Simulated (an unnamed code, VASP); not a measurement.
# Li2Se: VASP beside the unnamed code

Contents of POSCAR:

```
Li2Se
1.0
    0.0000000000      2.9934588658      2.9934588658
    2.9934588658      0.0000000000      2.9934588658
    2.9934588658      2.9934588658      0.0000000000
Li Se
2 1
Direct
    0.2500000000      0.2500000000      0.2500000000
    0.7500000000      0.7500000000      0.7500000000
    0.0000000000      0.0000000000      0.0000000000
```

Contents of INCAR.step1:

```
  PREC = Accurate
  ENCUT = 830
  ISMEAR = 0
  SIGMA = 0.01
  LREAL = False
  LASPH = True
  NELM = 120
  NBANDS = 13
  GGA = PE
  ALGO = Normal
  EDIFF = 1E-5
  LWAVE = True
  LCHARG = False
  GGA_COMPAT = False
```

Contents of INCAR.step2:

```
  PREC = Accurate
  ENCUT = 830
  EDIFF = 1E-6
  ISMEAR = 0
  SIGMA = 0.01
  LREAL = False
  LASPH = True
  NELM = 120
  ALGO = Normal
  ISIF = 2
  LWAVE = False
  LCHARG = True
  METAGGA = R2SCAN
  LMIXTAU = True
  LELF = True
  LVHAR = True
  NBANDS = 13
  ISTART = 1
  GGA_COMPAT = False
```

The input KPOINTS:

```
Automatic mesh
0
Gamma
  6 6 6
```

Input for the unnamed code:

```yaml
crystal:
  lattice:
    - [0.0, 2.9934588658, 2.9934588658]
    - [2.9934588658, 0.0, 2.9934588658]
    - [2.9934588658, 2.9934588658, 0.0]
  atoms:
    - { symbol: Li, position: [0.25, 0.25, 0.25] }
    - { symbol: Li, position: [0.75, 0.75, 0.75] }
    - { symbol: Se, position: [0.0, 0.0, 0.0] }
kpoints:
  mp_grid: { grid: [6, 6, 6] }
hamiltonian:
  xc: r2scan
scf:
  occupations: { method: fixed }
  n_extra_bands: 4
output:
  forces: true
  stress: true
  eigenvalues: true
basis:
  ecutwfc: 600
```

Alike in both runs: task single point; functional r2SCAN; k mesh 6 × 6 × 6; no spin polarisation.

```csv
,VASP,unnamed code
version,VASP 6.6.1,unnamed code
potentials or method,"VASP PAW PBE potentials, release 64 (Li_sv, Se)",plane waves
plane-wave cutoff (eV),830,600
occupations,"gaussian, width 0.01 eV",fixed
valence electrons in the cell,12,22
```

|  | VASP | unnamed code | unnamed code less VASP |
| --- | --- | --- | --- |
| gap on the k mesh at the Fermi level (eV) | 3.46 | 3.48 | +0.021 |
| pressure (GPa) | -0.2 | 0.0 | +0.13 |

VASP's potentials were made for PBE, not for r2SCAN. VASP's potentials hold 12 valence electrons a cell and the unnamed code's 22, so a difference there can come from the potentials and not from the codes.

Time and hardware:

|  | VASP | unnamed code |
| --- | --- | --- |
| wall time | not given | 1 s |
| run on | 1 core | 4 threads |
| processor | AMD EPYC 9R45 (Zen 5) | Arm Neoverse V2 |
| launch command | `mpirun -np 1 vasp_std > vasp.out` | `dft run input.yaml --threads 4 --pin off --max-ram 3686MiB --backend cpu --events-out ev --progress --plain --runs-dir out` |

Each time is that of a single run on a shared host, so it is rough. A time includes anything else that the run computed. The unnamed code was a development build.
